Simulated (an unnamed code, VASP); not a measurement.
# TlH2O2: VASP beside the unnamed code

File POSCAR:

```
TlH2O2
1.0
   -0.0922150000      0.0000000000      3.4749460000
    5.7840870000      0.0000000000      0.0000000000
    2.8459360000      5.2198730000      1.7374730000
Tl H O
2 4 4
Direct
    0.8474600000      0.8474600000      0.3050800000
    0.1525400000      0.1525400000      0.6949200000
    0.1625320000      0.6759140000      0.6760900000
    0.8386220000      0.3520040000      0.3239100000
    0.8320000000      0.5000000000      0.0000000000
    0.2500000000      0.6660000000      0.0000000000
    0.4890000000      0.1150000000      0.0000000000
    0.2154000000      0.5994000000      0.5592000000
    0.7746000000      0.1586000000      0.4408000000
    0.9420000000      0.6870000000      0.0000000000
```

INCAR.step1

```
SYSTEM = TlH2O2
ALGO     = Normal         ! electronic algorithm
EDIFF    = 1E-5           ! SCF threshold, eV
ENCUT    = 520            ! plane-wave cutoff, eV
GGA      = PE             ! functional
GGA_COMPAT= .FALSE.      
ISIF     = 2              ! what is computed and relaxed
ISMEAR   = -1             ! smearing method
LASPH    = .TRUE.         ! aspherical terms in the spheres
LCHARG   = .FALSE.        ! write CHGCAR
LREAL    = .FALSE.        ! projectors in reciprocal space
LWAVE    = .TRUE.         ! write WAVECAR
NBANDS   = 38             ! bands
NELM     = 120            ! most SCF steps
PREC     = Accurate       ! precision mode
SIGMA    = 0.1            ! smearing width, eV
```

INCAR.step2

```
SYSTEM = TlH2O2
ALGO     = Normal         ! electronic algorithm
EDIFF    = 1E-6           ! SCF threshold, eV
ENCUT    = 520            ! plane-wave cutoff, eV
GGA      = PE             ! functional
GGA_COMPAT= .FALSE.      
HFSCREEN = 0.2079         ! screening, 1/A
ISIF     = 2              ! what is computed and relaxed
ISMEAR   = -1             ! smearing method
ISTART   = 1            
LASPH    = .TRUE.         ! aspherical terms in the spheres
LCHARG   = .FALSE.        ! write CHGCAR
LHFCALC  = .TRUE.         ! exact exchange
LREAL    = .FALSE.        ! projectors in reciprocal space
LWAVE    = .FALSE.        ! write WAVECAR
NBANDS   = 38             ! bands
NELM     = 120            ! most SCF steps
PREC     = Accurate       ! precision mode
PRECFOCK = Fast         
SIGMA    = 0.1            ! smearing width, eV
```

The input KPOINTS:

```
k-points
0
G
  3 3 3
  0 0 0
```

Input for the unnamed code:

```yaml
crystal:
  lattice:
    - [-0.092215, 0.0, 3.474946]
    - [5.784087, 0.0, 0.0]
    - [2.845936, 5.219873, 1.737473]
  atoms:
    - { symbol: Tl, position: [0.84746, 0.84746, 0.30508] }
    - { symbol: Tl, position: [0.15254, 0.15254, 0.69492] }
    - { symbol: H, position: [0.162532, 0.675914, 0.67609] }
    - { symbol: H, position: [0.838622, 0.352004, 0.32391] }
    - { symbol: H, position: [0.832, 0.5, 0.0] }
    - { symbol: O, position: [0.489, 0.115, 0.0] }
    - { symbol: O, position: [0.2154, 0.5994, 0.5592] }
    - { symbol: O, position: [0.7746, 0.1586, 0.4408] }
    - { symbol: H, position: [0.25, 0.666, 0.0] }
    - { symbol: O, position: [0.942, 0.687, 0.0] }
  symmetry: { tolerance: 0.0003 }
kpoints:
  mp_grid: { grid: [3, 3, 3], shift: [0, 0, 0] }
magnetization:
  spin_polarized: false
scf:
  occupations: { method: fermi_dirac }
hamiltonian:
  pseudopotentials: { kind: paw }
  xc: hse06
basis:
  ecutwfc: 420
  fft_grid_basis: typed
output:
  forces: true
  stress: true
  eigenvalues: true
  populations: true
  elf: true
  write_potential: true
  volumetric_format: npy
  dos:
    e_range: [-12, 8]
    de: 0.05
    projected: { site_lists: { H: [H], O: [O], Tl: [Tl] } }
```

Alike in both runs: task single point; functional HSE06; k mesh 3 × 3 × 3; no spin polarisation.

```csv
,VASP,unnamed code
version,VASP 6.6.1,unnamed code
potentials or method,"VASP PAW PBE potentials, release 64 (Tl_d, H, O)",PAW plane waves
plane-wave cutoff (eV),520,420
occupations,"fermi-dirac, width 0.1 eV",fermi-dirac
valence electrons in the cell,54,54
```

VASP gave:

- pressure (GPa): 9.7
- rms of the force components (eV/Å): 1.606

Q: Estimate the unnamed code's values.

A: Pressure (GPa): 9.4; rms of the force components (eV/Å): 1.644.

The unnamed code's warnings: filled band counts differ across k points, stress exchange threshold loose, stress scf threshold loose.

The k mesh is coarse, so the values compare programs but aren't converged. Neither program's run includes spin-orbit coupling.
